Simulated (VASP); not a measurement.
Cs2B4H: single point with PBE

Crystal: Cs2B4H.

```
CELL_PARAMETERS angstrom
3.10188 0.00000 0.00000
0.00000 3.10188 0.00000
0.00000 0.00000 12.95809
ATOMIC_POSITIONS crystal
Cs 0.50000 0.50000 0.50000
Cs 0.00000 0.00000 0.00000
B 0.50000 0.50000 0.74394
B 0.50000 0.50000 0.25606
B 0.00000 0.00000 0.73626
B 0.00000 0.00000 0.26374
H 0.50000 0.50000 0.00000
```

```json
{"Program": "VASP 6.6.1", "Task": "single point", "Functional": "PBE", "Potentials or basis": "VASP PAW PBE potentials, release 64 (Cs_sv, B, H)", "Cutoff": "500 eV", "k mesh": "12 × 12 × 4", "Occupations": "gaussian, width 0.1 eV", "Spin": "no spin polarisation"}
```

| Property | Result |
| --- | --- |
| Pressure | 0.4 GPa |
| Largest force | 0.011 eV/Å |
| Band gap on the k mesh | zero (an odd number of electrons rules out a gap without spin polarisation) |

Forces in eV/Å, atoms in the order of the input:
```
Cs   0.000  0.000  0.000
Cs   0.000  0.000  0.000
B    0.000  0.000  0.011
B    0.000  0.000 -0.011
B    0.000  0.000  0.000
B    0.000  0.000  0.000
H    0.000  0.000  0.000
```

Stress tensor (GPa, compression positive):
```
 0.65  0.00  0.00
 0.00  0.65  0.00
 0.00  0.00 -0.01
```

Levels at points of the mesh, in eV from the Fermi level:
| k point | band 13 | band 14 | band 15 | band 16 | band 17 | band 18 |
| --- | --- | --- | --- | --- | --- | --- |
| (0.00, 0.00, 0.00) | -1.69 | 0.31 | 0.31 | 0.34 | 0.34 | 1.66 |
| (0.50, 0.00, 0.00) | -0.28 | 0.24 | 0.38 | 0.53 | 1.51 | 3.47 |
| (0.50, 0.50, 0.00) | -3.61 | -3.37 | -3.30 | -3.17 | -3.12 | -0.99 |
| (0.00, 0.00, 0.50) | -2.15 | 0.31 | 0.31 | 0.33 | 0.33 | 1.68 |
| (0.50, 0.00, 0.50) | -0.50 | -0.21 | 0.93 | 1.02 | 1.57 | 2.99 |
| (0.50, 0.50, 0.50) | -3.63 | -3.35 | -3.28 | -3.27 | -3.06 | -0.95 |

Wall time 2.8 min on 1 thread of Intel Xeon 8481C (shared host), peak memory 0.36 GiB.

Caveat: spin-orbit coupling is left out, which moves the levels of the heavy elements; an odd number of electrons without spin polarisation forces a metal; a magnetic or distorted state may lie lower.
